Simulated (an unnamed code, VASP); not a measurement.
**Two plane-wave programs on Al3Ru2**

File INCAR:

```
SYSTEM = Al3Ru2
PREC = Accurate
ENCUT = 520
EDIFF = 1E-6
ISMEAR = 0
SIGMA = 0.1
LREAL = .FALSE.
LASPH = .TRUE.
NELM = 60
ALGO = Fast
ISIF = 2
LWAVE = .FALSE.
LCHARG = .FALSE.
GGA = PS
NBANDS = 26
```

File KPOINTS:

```
Automatic mesh
0
G
  16 16 16
  0 0 0
```

POSCAR

```
Al3Ru2
1.0
   -1.5389008750      1.5389008750      7.1431020300
    1.5389008750     -1.5389008750      7.1431020300
    1.5389008750      1.5389008750     -7.1431020300
Al Ru
3 2
Direct
    0.0000000000      0.0000000000      0.0000000000
    0.8061846200      0.8061846200      0.0000000000
    0.6058685700      0.6058685700      0.0000000000
    0.1938153800      0.1938153800      0.0000000000
    0.3941314300      0.3941314300      0.0000000000
```

Input for the unnamed code:

```yaml
crystal:
  lattice:
    - [-1.538900875, 1.538900875, 7.14310203]
    - [1.538900875, -1.538900875, 7.14310203]
    - [1.538900875, 1.538900875, -7.14310203]
  atoms:
    - { symbol: Al, position: [0.0, 0.0, 0.0] }
    - { symbol: Al, position: [0.80618462, 0.80618462, 0.0] }
    - { symbol: Al, position: [0.60586857, 0.60586857, 0.0] }
    - { symbol: Ru, position: [0.19381538, 0.19381538, 0.0] }
    - { symbol: Ru, position: [0.39413143, 0.39413143, 0.0] }
basis:
  ecutwfc: 420
kpoints:
  mp_grid: { grid: [16, 16, 16] }
hamiltonian:
  xc: pbesol
scf:
  occupations: { method: gaussian, width: 0.1 }
  max_iter: 62
output:
  forces: true
  stress: true
  eigenvalues: true
```

Change from the starting cell: input fault: two atoms' positions swapped.

Alike in both runs: task single point; functional PBEsol; k mesh 16 × 16 × 16; occupations gaussian, width 0.1 eV; no spin polarisation.

|  | VASP | unnamed code |
| --- | --- | --- |
| version | VASP 6.6.1 | unnamed code |
| potentials or method | VASP PAW PBE potentials, release 64 (Al, Ru_pv) | scalar-relativistic, plane waves, PAW |
| plane-wave cutoff (eV) | 520 | 420 |
| valence electrons in the cell | 37 | 41 |

VASP gave:

- gap on the k mesh at the Fermi level (eV): none
- pressure (GPa): -0.2
- traceless stress, the component that is largest in VASP (GPa): -1.17
- rms of the force components (eV/Å): 0.863

Question: What did the unnamed code give for the same quantities?

Answer: gap on the k mesh at the Fermi level (eV): none; pressure (GPa): -0.3; traceless stress, the component that is largest in VASP (GPa): -1.16; rms of the force components (eV/Å): 0.861.

VASP's potentials were made for PBE, not for PBEsol. Atom by atom the forces differ by 0.005 eV/Å (rms over components). A gap of «none» marks a metal or a gap that the smearing closes. VASP's potentials hold 37 valence electrons a cell and the unnamed code's 41, so a difference there can come from the potentials and not from the codes.

How long it took:

|  | unnamed code | VASP |
| --- | --- | --- |
| wall time | 42 s | not given |
| run on | 1 thread | 1 core |
| processor | Arm Neoverse V2 | AMD EPYC 9R45 (Zen 5) |
| launch command | `dft run input.yaml --threads 1 --pin off --max-ram 2560MiB --backend cpu --events-out ev --progress --plain --runs-dir out` | `mpirun -np 1 vasp_std > vasp.out` |

Each run was timed once on a host shared with other jobs, which can slow it. A time includes anything else that the run computed. The unnamed code was a development build. These times show the scale of the cost.
